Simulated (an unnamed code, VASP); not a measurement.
# Two plane-wave programs on RbAg4

```xyz
5
Lattice="5.2792 0.0000 0.0000 -2.6396 4.5719 0.0000 0.0000 0.0000 5.6901" Properties=species:S:1:pos:R:3 pbc="T T T"
Rb    0.0000    0.0000    2.8450
Ag    2.7446    0.0000    0.0000
Ag   -1.3723    2.3769    0.0000
Ag    1.2673    2.1950    0.0000
Ag    0.0000    0.0000    0.0000
```

Alike in both runs: task relaxation of cell and atoms; functional PBE; k mesh 4 × 4 × 3; occupations gaussian, width 0.2 eV; no spin polarisation.

|  | VASP | unnamed code |
| --- | --- | --- |
| version | VASP 6.6.1 | unnamed code |
| potentials or method | VASP PAW PBE potentials, release 64 (Rb_sv, Ag), cutoff 600 eV | scalar-relativistic, plane waves, PAW |
| valence electrons in the cell | 53 | 85 |

The unnamed code gave:

| Quantity | Value |
| --- | --- |
| gap on the k mesh at the Fermi level, each at its own relaxed structure (eV) | none |
| relaxed volume (Å³/atom) | 35.12 |
| relaxed cell length with the largest relative difference (Å) | 6.529 |

Which values does VASP return?

gap on the k mesh at the Fermi level, each at its own relaxed structure (eV): none; relaxed volume (Å³/atom): 35.56; relaxed cell length with the largest relative difference (Å): 6.586.

A gap of «none» marks a metal or a gap that the smearing closes. VASP's potentials hold 53 valence electrons a cell and the unnamed code's 85, so a difference there can come from the potentials and not from the codes.

The k mesh is coarse, so the values compare programs but aren't converged. Noted on VASP's run: the volume moved by over 15 %.

How long it took:

- unnamed code: 30 s of wall time on 1 thread of an Intel Xeon Platinum 8259CL (Skylake/Cascade Lake), started by `dft run input.yaml --threads 1 --pin off --max-ram 2560MiB --backend cpu --events-out ev --progress --plain --runs-dir out`.

Each time is that of a single run on a shared host, so it is rough. The unnamed code's time covers its whole relaxation, of 5 steps. The unnamed code was a development build.
